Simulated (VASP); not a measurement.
Ca4Ge3, 7 atoms in the cell. Symmetry: P6/mmm, No. 191, hexagonal system. Conventional cell: a = 5.897 Å, b = 5.897 Å, c = 6.052 Å, α = 90.00°, β = 90.00°, γ = 120.00°. Within 3.8 Å of Ca (site symmetry 6mm) lie 8 Ca at 2.80 to 3.77 Å and 6 Ge at 3.26 Å. Within 4.5 Å of Ca (site symmetry -6m2) lie 9 Ca at 3.40 to 3.77 Å and 6 Ge at 3.47 Å. Within 3.9 Å of Ge (site symmetry mmm) lie 4 Ge at 2.95 Å and 8 Ca at 3.26 to 3.47 Å. The cell was generated, and may not be a known phase.

```yaml
Program: VASP 6.6.1
Task: single point
Functional: PBE
Potentials_or_basis: VASP PAW PBE potentials, release 64 (Ca_sv, Ge_d)
Cutoff: 520 eV
k_mesh: 6 × 6 × 6
Occupations: gaussian, width 0.1 eV
Spin: no spin polarisation
Dipole_correction: no
Further_INCAR_settings: ALGO = Fast; EDIFF = 1e-06; NBANDS = 50
```

Potentials or basis: VASP PAW PBE potentials, release 64 (Ca_sv, Ge_d).

Run with:

```bash
$ cat potpaw_PBE.64/Ca_sv/POTCAR potpaw_PBE.64/Ge_d/POTCAR > POTCAR
$ mpirun -np 1 vasp_std > vasp.out
```

Hardware: 1 thread of Oxide Virtual Turin-like Processor (shared host).

Task: How long does it take, and how much memory?

Result: Wall time 39 min on 1 thread of Oxide Virtual Turin-like Processor, with other jobs on the host, peak memory 0.41 GiB. Counts: scf iterations 55, k points 28.
